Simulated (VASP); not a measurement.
# Mo (Im-3m) in VASP: further runs

The runs below take Mo through elastic constants, single point, with LDA, RPBE+U.

Program: VASP 6.6.1. These are calculated values, not measurements. Logs are shortened: lines on timing, memory, paths and dates and some standing lists are left out, and cuts for length are marked.

## 1. The cell of the first run

It takes space group Im-3m (No. 229, cubic). Conventional cell: a = 3.168 Å, b = 3.168 Å, c = 3.168 Å, α = 90.00°, β = 90.00°, γ = 90.00°. Within 3.6 Å of Mo (site symmetry m-3m) lie 14 Mo at 2.74 to 3.17 Å.

## 2. Elastic constants, LDA

The input, INCAR:

```
SYSTEM = Mo
PREC = Accurate
ENCUT = 600
EDIFF = 1E-8
ISMEAR = -1
SIGMA = 0.05
LREAL = .FALSE.
LASPH = .TRUE.
NELM = 60
ALGO = Normal
ISIF = 3
LWAVE = .FALSE.
LCHARG = .FALSE.
GGA = CA
NBANDS = 13
IBRION = 6
NFREE = 2
POTIM = 0.015
NSW = 1
```

The input, KPOINTS:

```
regular mesh
0
G
  9 9 9
  0 0 0
```

The input, POSCAR:

```
Mo
1.0
   -1.5838089719      1.5838089719      1.5838089719
    1.5838089719     -1.5838089719      1.5838089719
    1.5838089719      1.5838089719     -1.5838089719
Mo
1
Direct
    0.0000000000      0.0000000000      0.0000000000
```

Potentials or basis: VASP PAW LDA potentials, release 64 (Mo_sv).

On the command line:

```
$ cat potpaw_LDA.64/Mo_sv/POTCAR > POTCAR
$ mpirun -np 1 vasp_std > vasp.out
```

OUTCAR:

```text
SYSTEM = Mo
   PREC = Accurate
   ENCUT = 600
   EDIFF = 1E-8
   ISMEAR = -1
   LREAL = .FALSE.
   LASPH = .TRUE.
   NELM = 60
   ISIF = 3
   GGA = CA
   IBRION = 6
   NFREE = 2
   POTIM = 0.015
   NSW = 1

 ion  position               nearest neighbor table
   1  0.000  0.000  0.000-

  LATTYP: Found a body centered cubic cell.
 ALAT       =     3.1676179438

  Lattice vectors:

 A1 = (  -1.5838089719,   1.5838089719,   1.5838089719)
 A2 = (   1.5838089719,  -1.5838089719,   1.5838089719)
 A3 = (   1.5838089719,   1.5838089719,  -1.5838089719)

Analysis of symmetry for initial positions (statically):
=====================================================================
 Subroutine PRICEL returns:
 Original cell was already a primitive cell.

 Routine SETGRP: Setting up the symmetry group for a
 body centered cubic supercell.

 Subroutine GETGRP returns: Found 48 space group operations
 (whereof 48 operations were pure point group operations)
 out of a pool of 48 trial point group operations.

The static configuration has the point symmetry O_h .

Analysis of symmetry for dynamics (positions and initial velocities):
=====================================================================
 Subroutine PRICEL returns:
 Original cell was already a primitive cell.

 Routine SETGRP: Setting up the symmetry group for a
 body centered cubic supercell.

 Subroutine GETGRP returns: Found 48 space group operations
 (whereof 48 operations were pure point group operations)
 out of a pool of 48 trial point group operations.

The dynamic configuration has the point symmetry O_h .

 Subroutine INISYM returns: Found 48 space group operations
 (whereof 48 operations are pure point group operations),
 and found     1 'primitive' translations

----------------------------------------------------------------------------------------

                                     Primitive cell

  volume of cell :      15.8916

  direct lattice vectors                    reciprocal lattice vectors
    -1.583808972  1.583808972  1.583808972     0.000000000  0.315694638  0.315694638
     1.583808972 -1.583808972  1.583808972     0.315694638  0.000000000  0.315694638
     1.583808972  1.583808972 -1.583808972     0.315694638  0.315694638  0.000000000

  length of vectors
     2.743237609  2.743237609  2.743237609     0.446459639  0.446459639  0.446459639

  position of ions in fractional coordinates (direct lattice)
     0.000000000  0.000000000  0.000000000

  ion indices of the primitive-cell ions
   primitive index   ion index
                 1           1

----------------------------------------------------------------------------------------

 KPOINTS: regular mesh

Automatic generation of k-mesh.
 Grid dimensions read from file:
 generate k-points for:    9    9    9

 Generating k-lattice:

  Cartesian coordinates                     Fractional coordinates (reciprocal lattice)
     0.000000000  0.035077182  0.035077182     0.111111111  0.000000000  0.000000000
     0.035077182  0.000000000  0.035077182     0.000000000  0.111111111  0.000000000
     0.035077182  0.035077182  0.000000000     0.000000000  0.000000000  0.111111111

  Length of vectors
     0.049606627  0.049606627  0.049606627

  Shift w.r.t. Gamma in fractional coordinates (k-lattice)
     0.000000000  0.000000000  0.000000000

 Subroutine IBZKPT returns following result:
 ===========================================

 Found     35 irreducible k-points:

 Following reciprocal coordinates:
            Coordinates               Weight
  0.000000  0.000000  0.000000      1.000000
  0.111111  0.000000  0.000000     12.000000
  0.222222  0.000000  0.000000     12.000000
  0.333333  0.000000  0.000000     12.000000
  0.444444  0.000000  0.000000     12.000000
  0.111111  0.111111  0.000000     24.000000
[... 16 lines left out ...]
 -0.333333  0.444444  0.111111     48.000000
 -0.444444 -0.444444  0.111111     24.000000
 [... further k-points ...]
   k-points           NKPTS =     35   k-points in BZ     NKDIM =     35   number of bands    NBANDS=     13
   number of dos      NEDOS =    301   number of ions     NIONS =      1
   total plane-waves  NPLWV =  13824
[... 28 lines left out ...]
   EMIN   =  10.00;   EMAX   =-10.00  energy-range for DOS
   EFERMI =   0.00;   METHOD = LEGACY
   ISMEAR =    -1;   SIGMA  =   0.05  broadening in eV -4-tet -1-fermi 0-gaus
   EFERMI_NEDOS =   21; number of points for ismear=-14 and -15
   IALGO  =     38    algorithm
   IMIX   =      4    mixing-type and parameters
     AMIX     =   0.40;   BMIX     =  1.00
     AMIX_MAG =   1.60;   BMIX_MAG =  1.00
  volume/ion in A,a.u.               =      15.89       107.24
  Fermi-wavevector in a.u.,A,eV,Ry     =   1.569380  2.965698 33.510508  2.462953
  Thomas-Fermi vector in A             =   2.671271
   LORBIT       =      0    0 simple, 1 ext, 2 COOP (PROOUT), +10 PAW based schemes
   GGA     = CA    functional components
   LHFCALC =     F    Hartree Fock is set to
   AEXX    =    0.0000 exact exchange contribution
   IVDW    =     0    specifies the selected vdW correction
   LEPSILON=     F    determine dielectric tensor
   LRPA    =     F    only Hartree local field effects (RPA)
 finite differences with symmetry
 non-spin polarized calculation
  energy-cutoff  :      600.00
  volume of cell :       15.89
 maximum number of plane-waves:       555
 NGX is ok and might be reduce to    24
   NGX = 11   NGY = 11   NGZ = 11

--------------------------------------- Ionic step        1  -------------------------------------------

 number of electron      14.0000002 magnetization

 Free energy of the ion-electron system (eV)
  ---------------------------------------------------
  ext. energy  EPLUGINS =         0.00000000
  ---------------------------------------------------
  free energy    TOTEN  =       -12.11658016 eV

  energy without entropy =      -12.11113107  energy(sigma->0) =      -12.11385562

------------------------ aborting loop because EDIFF is reached ----------------------------------------

  FORCE on cell =-STRESS in cart. coord.  units (eV):
  Direction    XX          YY          ZZ          XY          YZ          ZX
  --------------------------------------------------------------------------------------
  -------------------------------------------------------------------------------------
  Total       -1.3259621     -1.3259621     -1.3259621      0.0000000      0.0000000     -0.0000000
  in kB     -133.6821164   -133.6821164   -133.6821164      0.0000000      0.0000000     -0.0000000
  external PRESSURE =    -133.6821164 kB  Pullay stress =       0.0000000 kB
[... 86 lines left out ...]
  FREE ENERGIE OF THE ION-ELECTRON SYSTEM (eV)
  ---------------------------------------------------
  free  energy   TOTEN  =       -12.1314643034 eV

  energy  without entropy=      -12.1265412437  energy(sigma->0) =      -12.12900277

[... ionic steps 4 to 12 ...]

--------------------------------------- Ionic step       13  -------------------------------------------

 number of electron      14.0000002 magnetization

------------------------ aborting loop because EDIFF is reached ----------------------------------------
[... 65 lines left out ...]
--------------------------------------- Ionic step       15  -------------------------------------------

 number of electron      14.0000001 magnetization

 Free energy of the ion-electron system (eV)
  ---------------------------------------------------
  ext. energy  EPLUGINS =         0.00000000
  ---------------------------------------------------
  free energy    TOTEN  =       -12.11657898 eV

  energy without entropy =      -12.11112989  energy(sigma->0) =      -12.11385444

 E-fermi :  12.1606     XC(G=0): -13.5127

 val. band max:       12.1461105411   @ k =  -0.3333   0.3333   0.2222
 cond. band min:      12.3704306439   @ k =  -0.4444   0.4444   0.2222
 fundamental gap:      0.2243201028
 Fermi energy:        12.1606182249

 k-point     1 :       0.0000    0.0000    0.0000
  band No.  band energies     occupation
      1     -48.7419      2.00000
      2     -22.2201      2.00000
      3     -22.2201      2.00000
      4     -22.2201      2.00000
      5       5.0260      2.00000
      6      10.8494      2.00000
      7      10.8494      2.00000
      8      10.8494      2.00000
      9      13.7908      0.00000
     10      13.7908      0.00000
     11      27.0030      0.00000
     12      27.0030      0.00000
     13      27.0030      0.00000
[... 354 lines left out ...]
  band No.  band energies     occupation
      1     -48.4445      2.00000
      2     -23.4311      2.00000
      3     -22.8592      2.00000
      4     -22.4345      2.00000
      5       7.9394      2.00000
      6       9.7382      2.00000
      7      10.3582      2.00000
      8      12.9323      0.00000
      9      15.7838      0.00000
     10      19.1634      0.00000
     11      22.8814      0.00000
     12      25.9043      0.00000
     13      28.6372      0.00000

 [... further k-points ...]

------------------------ aborting loop because EDIFF is reached ----------------------------------------

  FORCE on cell =-STRESS in cart. coord.  units (eV):
  Direction    XX          YY          ZZ          XY          YZ          ZX
  --------------------------------------------------------------------------------------
  -------------------------------------------------------------------------------------
  Total       -1.3258158     -1.3258158     -1.3258158      0.0000000     -0.0000000      0.0000000
  in kB     -133.6673665   -133.6673665   -133.6673665      0.0000000     -0.0000000      0.0000000
  external PRESSURE =    -133.6673665 kB  Pullay stress =       0.0000000 kB
[... 16 lines left out ...]
  FREE ENERGIE OF THE ION-ELECTRON SYSTEM (eV)
  ---------------------------------------------------
  free  energy   TOTEN  =       -12.1165789842 eV

  energy  without entropy=      -12.1111298934  energy(sigma->0) =      -12.11385444

 INTERNAL STRAIN TENSORS FROM STRAINED CELLS
 ============================================

 INTERNAL STRAIN TENSOR FOR ION    1 for displacements in x,y,z  (eV/Angst):
          X           Y           Z          XY          YZ          ZX
  --------------------------------------------------------------------------------
  x    -0.00000    -0.00000    -0.00000    -0.00000    -0.00000     0.00000
  y     0.00000    -0.00000     0.00000     0.00000    -0.00000     0.00000
  z     0.00000    -0.00000     0.00000    -0.00000    -0.00000     0.00000

 INTERNAL STRAIN TENSORS FROM DISPLACED ATOMS
 ============================================

 INTERNAL STRAIN TENSOR FOR ION    1 for displacements in x,y,z  (eV/Angst):
          X           Y           Z          XY          YZ          ZX
  --------------------------------------------------------------------------------
  x     0.00000     0.00000     0.00000     0.00000     0.00000     0.00000
  y     0.00000     0.00000     0.00000     0.00000     0.00000     0.00000
  z     0.00000     0.00000     0.00000     0.00000     0.00000     0.00000

 Eigenvectors and eigenvalues of the dynamical matrix
 ----------------------------------------------------

   1 f  =    0.000000 THz     0.000000 2PiTHz    0.000000 cm-1     0.000000 meV
             X         Y         Z           dx          dy          dz
      0.000000  0.000000  0.000000     0.684201   -0.707585    0.176614

   2 f  =    0.000000 THz     0.000000 2PiTHz    0.000000 cm-1     0.000000 meV
             X         Y         Z           dx          dy          dz
      0.000000  0.000000  0.000000    -0.268721   -0.019470    0.963021

   3 f  =    0.000000 THz     0.000000 2PiTHz    0.000000 cm-1     0.000000 meV
             X         Y         Z           dx          dy          dz
      0.000000  0.000000  0.000000    -0.677980   -0.706360   -0.203464

--------------------------------------------------------------------------------------------------------

 ELASTIC MODULI CONTR FROM IONIC RELAXATION (kBar)
 Direction    XX          YY          ZZ          XY          YZ          ZX
 --------------------------------------------------------------------------------
 XX           0.0000      0.0000      0.0000      0.0000      0.0000      0.0000
 YY           0.0000      0.0000      0.0000      0.0000      0.0000      0.0000
 ZZ           0.0000      0.0000      0.0000      0.0000      0.0000      0.0000
 XY           0.0000      0.0000      0.0000      0.0000      0.0000      0.0000
 YZ           0.0000      0.0000      0.0000      0.0000      0.0000      0.0000
 ZX           0.0000      0.0000      0.0000      0.0000      0.0000      0.0000
 --------------------------------------------------------------------------------

 TOTAL ELASTIC MODULI (kBar)
 Direction    XX          YY          ZZ          XY          YZ          ZX
 --------------------------------------------------------------------------------
 XX        4475.8333   1520.8591   1520.8591     -0.0000     -0.0000     -0.0000
 YY        1520.8591   4475.8333   1520.8591     -0.0000     -0.0000      0.0000
 ZZ        1520.8591   1520.8591   4475.8333     -0.0000     -0.0000      0.0000
 XY          -0.0000     -0.0000     -0.0000    952.4583      0.0000      0.0000
 YZ          -0.0000     -0.0000     -0.0000      0.0000    952.4583      0.0000
 ZX          -0.0000      0.0000      0.0000      0.0000      0.0000    952.4583
 --------------------------------------------------------------------------------
```

Run time: 3.1 min. Hardware: 1 thread of Intel Xeon 8259CL, shared host; peak memory 0.22 GiB.

Results:

| Quantity | Value |
| --- | --- |
| Elastic constants C11, C12, C44 | 434, 139, 95 GPa |
| Voigt bulk modulus | 237 GPa |

Elastic tensor in Voigt notation (GPa, in the Cartesian axes of the cell as first typed):
```
434 139 139   0   0   0
139 434 139   0   0   0
139 139 434   0   0   0
  0   0   0  95   0   0
  0   0   0   0  95   0
  0   0   0   0   0  95
```

Clamped-ion elastic tensor (GPa):
```
434 139 139   0   0   0
139 434 139   0   0   0
139 139 434   0   0   0
  0   0   0  95   0   0
  0   0   0   0  95   0
  0   0   0   0   0  95
```

Pressure term: the cell is under a tension of 13.4 GPa (a pressure of −13.4 GPa), the mean of the first three numbers on the first "in kB" line of OUTCAR. By convention, VASP's IBRION = 6 tables give the curvature of the energy in logarithmic strain, while the moduli and stability follow from the slopes of stress against strain. In a stressed cell the two differ by the pressure in the nine constants of the upper-left block (C11, C12, …, C33). So 13.4 GPa was taken from those nine, and the others, such as C44, are unchanged. That makes C11 434 GPa in place of 448, and the Voigt bulk modulus 237 GPa in place of 251. The table in the OUTCAR excerpt is as VASP printed it.

Caveat: the cell is under stress, which shifts elastic constants.

(Part 1 of 2 ends here.)
